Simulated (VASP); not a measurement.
Here is a VASP 6.6.1 calculation.

Contents of INCAR:

```
ALGO = Normal ; DIPOL = 0.5 0.5 0.500
EDIFF = 1E-6 ; ENCUT = 400
GGA = PE ; GGA_COMPAT = F
IDIPOL = 3 ; ISIF = 2
ISMEAR = 0 ; IVDW = 12
LASPH = T ; LCHARG = F
LDIPOL = T ; LREAL = F
LWAVE = F ; NBANDS = 18
NELM = 120 ; NELMDL = -8
PREC = Accurate ; SIGMA = 0.1
```

File KPOINTS:

```
k-points
0
Gamma
  15 15 1
```

POSCAR

```
PtSe2
1.0
    3.4710000000      0.0000000000      0.0000000000
   -1.7355000000      3.0059741765      0.0000000000
    0.0000000000      0.0000000000     32.0000000000
Pt Se
1 2
Direct
    0.0000000000      0.0000000000      0.5000000000
    0.3333333333      0.6666666667      0.5471093750
    0.3333333333      0.6666666667      0.4528906250
```

Potentials or basis: VASP PAW PBE potentials, release 64 (Pt, Se).

The run is started by

```console
$ cat potpaw_PBE.64/Pt/POTCAR potpaw_PBE.64/Se/POTCAR > POTCAR
$ mpirun -np 1 vasp_std > vasp.out
```

**Question.** Predict the largest force.

**Answer.** 0.704 eV/Å.

**Question.** Estimate the band gap on the k mesh.

**Answer.** Zero (bands 11 and 12 overlap by 1.07 eV).

**Question.** Predict the dispersion energy per atom.

**Answer.** -0.329 eV.

Forces in eV/Å, atoms in the order of the input:
```
Pt   0.000  0.000  0.000
Se   0.000  0.000  0.704
Se   0.000  0.000 -0.704
```

Caveat: spin-orbit coupling is left out, which moves the levels of the heavy elements.

Run time: the PBE+D3(BJ) single point behind this (3 atoms in its input) needed 2.7 min (wall time) on one MPI rank of Intel Xeon 8481C. The host was shared with other jobs, which can slow a run.
